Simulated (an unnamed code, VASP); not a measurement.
## Os: VASP beside the unnamed code

```
Os
1.0
     2.73901    0.00000    0.00000
    -1.36951    2.37205    0.00000
     0.00000    0.00000    4.31624
Os
2
Cartesian
  0.0000 1.5814 1.0791
  1.3695 0.7907 3.2372
```

Alike in both runs: functional r2SCAN; k mesh 14 × 14 × 8; occupations fermi-dirac, width 0.1 eV; no spin polarisation.

The unnamed code relaxed the structure, and its values are those at the end. VASP's run is a single point on that final structure, the one shown.

|  | VASP | unnamed code |
| --- | --- | --- |
| version | VASP 6.6.1 | unnamed code |
| potentials or method | VASP PAW PBE potentials, release 64 (Os_sv_GW) | PAW with the unnamed code's default frozen-core files, scalar-relativistic |
| plane-wave cutoff (eV) | 620 | 500 |
| valence electrons in the cell | 32 | 32 |

VASP gave:

| Property | Result |
| --- | --- |
| pressure (GPa) | -0.8 |

Question: Estimate the unnamed code's values.

Answer: Pressure (GPa): 0.0.

VASP's potentials were made for PBE, not for r2SCAN.

Spin-orbit coupling is off throughout.

Cost of the runs:

|  | VASP | unnamed code |
| --- | --- | --- |
| wall time | not given | 11 s |
| run on | 1 core | 1 thread |
| processor | Intel Xeon Platinum 8259CL (Skylake/Cascade Lake) | Intel Xeon 6975P-C (Granite Rapids) |
| launch command | `mpirun -np 1 vasp_std > vasp.out` | `dft run input.yaml --threads 1 --pin off --max-ram 3072MiB --backend cpu --events-out ev --progress --plain --runs-dir out` |

Each time is that of a single run on a shared host, so it is rough. The unnamed code's time covers its whole relaxation, of 4 steps. The unnamed code was a development build.
